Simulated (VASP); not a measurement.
# Sb in VASP: single point with PBEsol+D3(BJ)

Aim: the single point of Sb with PBEsol+D3(BJ).

Everything below comes from runs of VASP 6.6.1. Logs are shortened: lines on timing, memory, paths and dates and some standing lists are left out, and cuts for length are marked.

## (1) The cell of the first run

The cell holds a slab with vacuum, 6 atoms: a = 6.928 Å, b = 6.928 Å, c = 23.490 Å, α = 90.00°, β = 90.00°, γ = 120.00°.

## (2) Single point, PBEsol+D3(BJ)

Input file INCAR:

```
SYSTEM = Sb
PREC = Accurate
ENCUT = 400
EDIFF = 1E-6
ISMEAR = 0
SIGMA = 0.04
LREAL = .FALSE.
LASPH = .TRUE.
NELM = 120
ALGO = Normal
ISIF = 2
LWAVE = .FALSE.
LCHARG = .TRUE.
LDIPOL = .TRUE.
IDIPOL = 3
DIPOL = 0.5 0.5 0.649
GGA = PS
IVDW = 12
LELF = .TRUE.
LVHAR = .TRUE.
LVACPOTAV = .TRUE.
NBANDS = 24
GGA_COMPAT = .FALSE.
NELMDL = -8
```

Input file KPOINTS:

```
Automatic mesh
0
G
  6 6 1
  0 0 0
```

Input file POSCAR:

```
Sb
1.0
    6.9280049463      0.0000000000      0.0000000000
   -3.4640024731      5.9998282810      0.0000000000
    0.0000000000      0.0000000000     23.4900000000
Sb
6
Direct
    0.6666670000      0.6666670000      0.6143865816
    0.3468222806      0.9977095917      0.6143823041
    1.0160245770      0.3344636637      0.6140746910
    0.3434353235      0.3285654511      0.6852641125
    1.0048365446      0.6652940935      0.6827274474
    0.6815971458      1.0050345173      0.6852192714
```

Potentials or basis: VASP PAW PBE potentials, release 64 (Sb).

On the command line:

```
$ cat potpaw_PBE.64/Sb/POTCAR > POTCAR
$ mpirun -np 1 vasp_std > vasp.out
```

OUTCAR:

```text
SYSTEM = Sb
   PREC = Accurate
   ENCUT = 400
   EDIFF = 1E-6
   ISMEAR = 0
   LREAL = .FALSE.
   LASPH = .TRUE.
   NELM = 120
   ISIF = 2
   GGA = PS
   IVDW = 12
   NELMDL = -8
 IVDW          = 12

 ion  position               nearest neighbor table
   1  0.667  0.667  0.614-   4 2.83   6 2.83   5 2.84
   2  0.347  0.998  0.614-   6 2.83   5 2.84   4 2.84
   3  0.016  0.334  0.614-   4 2.83   5 2.84   6 2.84
   4  0.343  0.329  0.685-   1 2.83   3 2.83   2 2.84
   5  0.005  0.665  0.683-   3 2.84   2 2.84   1 2.84
   6  0.682  0.005  0.685-   1 2.83   2 2.83   3 2.84

  LATTYP: Found a hexagonal cell.
 ALAT       =     6.9280049463
 C/A-ratio  =     3.3905864938

  Lattice vectors:

 A1 = (   6.9280049463,   0.0000000000,   0.0000000000)
 A2 = (  -3.4640024731,   5.9998282810,   0.0000000000)
 A3 = (   0.0000000000,   0.0000000000,  23.4900000000)

Analysis of symmetry for initial positions (statically):
=====================================================================
 Subroutine PRICEL returns:
 Original cell was already a primitive cell.

 Routine SETGRP: Setting up the symmetry group for a
 hexagonal supercell.

 Subroutine GETGRP returns: Found  1 space group operations
 (whereof  1 operations were pure point group operations)
 out of a pool of 24 trial point group operations.

The static configuration has the point symmetry C_1 .

Analysis of symmetry for dynamics (positions and initial velocities):
=====================================================================
 Subroutine PRICEL returns:
 Original cell was already a primitive cell.

 Routine SETGRP: Setting up the symmetry group for a
 hexagonal supercell.

 Subroutine GETGRP returns: Found  1 space group operations
 (whereof  1 operations were pure point group operations)
 out of a pool of 24 trial point group operations.

The dynamic configuration has the point symmetry C_1 .

 Subroutine INISYM returns: Found  1 space group operations
 (whereof  1 operations are pure point group operations),
 and found     1 'primitive' translations

----------------------------------------------------------------------------------------

                                     Primitive cell

  volume of cell :     976.4051

  direct lattice vectors                    reciprocal lattice vectors
     6.928004946  0.000000000  0.000000000     0.144341698  0.083335718  0.000000000
    -3.464002473  5.999828281  0.000000000     0.000000000  0.166671437  0.000000000
     0.000000000  0.000000000 23.490000000     0.000000000  0.000000000  0.042571307

  length of vectors
     6.928004946  6.928004946 23.490000000     0.166671437  0.166671437  0.042571307

  position of ions in fractional coordinates (direct lattice)
     0.666667000  0.666667000  0.614386582
     0.346822281  0.997709592  0.614382304
     0.016024577  0.334463664  0.614074691
     0.343435324  0.328565451  0.685264113
     0.004836545  0.665294094  0.682727447
     0.681597146  0.005034517  0.685219271

  ion indices of the primitive-cell ions
   primitive index   ion index
                 1           1
                 2           2
                 3           3
                 4           4
                 5           5
                 6           6

----------------------------------------------------------------------------------------

 KPOINTS: Automatic mesh

Automatic generation of k-mesh.
 Grid dimensions read from file:
 generate k-points for:    6    6    1

 Generating k-lattice:

  Cartesian coordinates                     Fractional coordinates (reciprocal lattice)
     0.024056950  0.013889286  0.000000000     0.166666667 -0.000000000  0.000000000
     0.000000000  0.027778573  0.000000000     0.000000000  0.166666667  0.000000000
     0.000000000  0.000000000  0.042571307     0.000000000  0.000000000  1.000000000

  Length of vectors
     0.027778573  0.027778573  0.042571307

  Shift w.r.t. Gamma in fractional coordinates (k-lattice)
     0.000000000  0.000000000  0.000000000

 Subroutine IBZKPT returns following result:
 ===========================================

 Found     20 irreducible k-points:

 Following reciprocal coordinates:
            Coordinates               Weight
  0.000000  0.000000  0.000000      1.000000
  0.166667  0.000000  0.000000      2.000000
  0.000000  0.166667  0.000000      2.000000
 -0.166667  0.166667  0.000000      2.000000
  0.333333  0.000000  0.000000      2.000000
  0.000000  0.333333  0.000000      2.000000
[... 12 lines left out ...]
  0.500000 -0.166667  0.000000      2.000000
  0.333333  0.333333  0.000000      2.000000
   k-points           NKPTS =     20   k-points in BZ     NKDIM =     20   number of bands    NBANDS=     24
   number of dos      NEDOS =    301   number of ions     NIONS =      6
   total plane-waves  NPLWV = 368640
   dimension x,y,z NGX =    48 NGY =   48 NGZ =  160
   dimension x,y,z NGXF=    96 NGYF=   96 NGZF=  320
   ions per type =               6
   NGX,Y,Z   is equivalent  to a cutoff of  11.52, 11.52, 11.32 a.u.
   NGXF,Y,Z  is equivalent  to a cutoff of  23.04, 23.04, 22.65 a.u.
 SYSTEM =  Sb
   PREC   = accura    normal or accurate (medium, high low for compatibility)
   ISTART =      0    job   : 0-new  1-cont  2-samecut
   ICHARG =      2    charge: 1-file 2-atom 10-const
   ISPIN  =      1    spin polarized calculation?
   LNONCOLLINEAR =      F non collinear calculations
   LSORBIT =      F    spin-orbit coupling
   LASPH  =      T    aspherical Exc in radial PAW
   ENCUT  =  400.0 eV  29.40 Ry    5.42 a.u.  11.30 11.30 38.31*2*pi/ulx,y,z
   NELM   =    120;   NELMIN=  2; NELMDL= -8     # of ELM steps
   EDIFF  = 0.1E-05   stopping-criterion for ELM
   LREAL  =      F    real-space projection
   EDIFFG = 0.1E-04   stopping-criterion for IOM
   NSW    =      0    number of steps for IOM
   IBRION =     -1    ionic relax: 0-MD 1-quasi-New 2-CG
   NFREE  =      0    steps in history (QN), initial steepest desc. (CG)
   ISIF   =      2    stress and relaxation
   ISYM   =      2    0-nonsym 1-usesym 2-fastsym
   POTIM  = 0.5000    time-step for ionic-motion
   TEBEG  =    0.0;   TEEND  =   0.0 temperature during run
   PSTRESS=    0.0 pullay stress
   NELECT =      30.0000    total number of electrons
   NUPDOWN=      -1.0000    fix difference up-down
   EMIN   =  10.00;   EMAX   =-10.00  energy-range for DOS
   EFERMI =   0.00;   METHOD = LEGACY
   ISMEAR =     0;   SIGMA  =   0.04  broadening in eV -4-tet -1-fermi 0-gaus
   EFERMI_NEDOS =   21; number of points for ismear=-14 and -15
   IALGO  =     38    algorithm
   IMIX   =      4    mixing-type and parameters
     AMIX     =   0.40;   BMIX     =  1.00
     AMIX_MAG =   1.60;   BMIX_MAG =  1.00
  volume/ion in A,a.u.               =     162.73      1098.18
  Fermi-wavevector in a.u.,A,eV,Ry     =   0.512749  0.968956  3.577136  0.262912
  Thomas-Fermi vector in A             =   1.526886
   LORBIT       =      0    0 simple, 1 ext, 2 COOP (PROOUT), +10 PAW based schemes
   GGA     = PS    functional components
   LHFCALC =     F    Hartree Fock is set to
   AEXX    =    0.0000 exact exchange contribution
   IVDW    =    12    specifies the selected vdW correction
   LEPSILON=     F    determine dielectric tensor
   LRPA    =     F    only Hartree local field effects (RPA)
 non-spin polarized calculation
 Gauss-broadening in eV      SIGMA  =   0.04
  energy-cutoff  :      400.00
  volume of cell :      976.41
 maximum number of plane-waves:     17777
 NGX is ok and might be reduce to    48

 dipolmoment           0.000000      0.000000     -0.000002 electrons x Angstroem

 number of electron      29.9999998 magnetization

 dipolmoment           0.000000      0.000000      0.000054 electrons x Angstroem

 Free energy of the ion-electron system (eV)
  ---------------------------------------------------
  ext. energy  EPLUGINS =         0.00000000
  ---------------------------------------------------
  free energy    TOTEN  =       -26.17896380 eV

  energy without entropy =      -26.17896380  energy(sigma->0) =      -26.17896380

 E-fermi :  -2.3717     XC(G=0):  -2.3529

 val. band max:       -2.5711723026   @ k =   0.0000   0.0000   0.0000
 cond. band min:      -1.5644978992   @ k =   0.3333   0.3333   0.0000
 fundamental gap:      1.0066744034
 Fermi energy:        -2.3717351959

 k-point     1 :       0.0000    0.0000    0.0000
  band No.  band energies     occupation
      1     -14.4523      2.00000
      2     -11.3757      2.00000
      3     -11.3651      2.00000
      4     -11.3430      2.00000
      5     -11.3315      2.00000
      6      -9.1976      2.00000
[... 16 lines left out ...]
     23       0.9032      0.00000
     24       0.9633      0.00000

 k-point     2 :       0.1667    0.0000    0.0000
  band No.  band energies     occupation
      1     -14.3449      2.00000
      2     -12.0670      2.00000
      3     -11.8819      2.00000
      4     -10.8840      2.00000
      5     -10.6665      2.00000
      6      -9.1716      2.00000
[... 16 lines left out ...]
     23       0.8070      0.00000
     24       1.2598      0.00000

 k-point     3 :       0.0000    0.1667    0.0000
  band No.  band energies     occupation
      1     -14.3449      2.00000
      2     -12.0673      2.00000
      3     -11.8821      2.00000
      4     -10.8817      2.00000
      5     -10.6678      2.00000
      6      -9.1726      2.00000
[... 16 lines left out ...]
     23       0.8156      0.00000
     24       1.2573      0.00000
[... 406 lines left out ...]
 k-point    19 :       0.5000   -0.1667    0.0000
  band No.  band energies     occupation
      1     -13.7169      2.00000
      2     -13.1231      2.00000
      3     -12.6253      2.00000
      4     -10.2877      2.00000
      5      -9.7058      2.00000
      6      -9.2599      2.00000
[... 16 lines left out ...]
     23       0.8442      0.00000
     24       0.9993      0.00000

 k-point    20 :       0.3333    0.3333    0.0000
  band No.  band energies     occupation
      1     -13.2471      2.00000
      2     -13.2314      2.00000
      3     -13.1946      2.00000
      4      -9.6649      2.00000
      5      -9.6568      2.00000
      6      -9.6371      2.00000
[... 16 lines left out ...]
     23       1.0424      0.00000
     24       1.0481      0.00000

------------------------ aborting loop because EDIFF is reached ----------------------------------------

 vacuum level on the upper side and lower side of the slab       (xc-potential included)        -0.138        -0.127

 Edisp (eV)   -1.21249

 E8    (eV) :    -0.8612

  FORCE on cell =-STRESS in cart. coord.  units (eV):
  Direction    XX          YY          ZZ          XY          YZ          ZX
  --------------------------------------------------------------------------------------
  -------------------------------------------------------------------------------------
  Total       0.25099     0.26410     0.62873     0.00167    -0.00310    -0.01105
  in kB       0.41184     0.43336     1.03169     0.00275    -0.00508    -0.01813
  external pressure =        0.63 kB  Pullay stress =        0.00 kB

 VOLUME and BASIS-vectors are now :
 -----------------------------------------------------------------------------
  energy-cutoff  :      400.00
  volume of cell :      976.41
      direct lattice vectors                 reciprocal lattice vectors
     6.928004946  0.000000000  0.000000000     0.144341698  0.083335718  0.000000000
    -3.464002473  5.999828281  0.000000000     0.000000000  0.166671437  0.000000000
     0.000000000  0.000000000 23.490000000     0.000000000  0.000000000  0.042571307

 POSITION                                       TOTAL-FORCE (eV/Angst)
 -----------------------------------------------------------------------------------
      2.30934      3.99989     14.43194         0.135153     -0.002519     -0.137641
     -1.05328      5.98609     14.43184        -0.060653      0.089577     -0.133323
     -1.04756      2.00672     14.42461        -0.068686     -0.085068     -0.124755
      1.24117      1.97134     16.09685        -0.025369      0.021270      0.119172
     -2.27107      3.99165     16.03727         0.031011      0.007676      0.158015
      4.70467      0.03021     16.09580        -0.011455     -0.030937      0.118532
 -----------------------------------------------------------------------------------
    total drift:                               -0.000034      0.000017     -0.000023

  FREE ENERGIE OF THE ION-ELECTRON SYSTEM (eV)
  ---------------------------------------------------
  free  energy   TOTEN  =       -27.3914516657 eV

  energy  without entropy=      -27.3914516657  energy(sigma->0) =      -27.39145167

 vacuum level on the upper side and lower side of the slab         2.102         2.102
```

It took 13 min on 1 thread of Oxide Virtual Turin-like, shared host; peak memory 0.77 GiB.

What came out:

* Free energy: -27.3915 eV
* Largest force: 0.193 eV/Å
* Band gap on the k mesh: 1.01 eV
* Dispersion energy per atom: -0.202 eV
* Ionisation potential of the upper face: 4.67 eV

Forces in eV/Å, atoms in the order of the input:
```
Sb   0.135 -0.003 -0.138
Sb  -0.061  0.090 -0.133
Sb  -0.069 -0.085 -0.125
Sb  -0.025  0.021  0.119
Sb   0.031  0.008  0.158
Sb  -0.011 -0.031  0.119
```

Caveat: the PAW data sets were made with another functional, which shifts forces and pressure a little; spin-orbit coupling is left out, which moves the levels of the heavy elements.
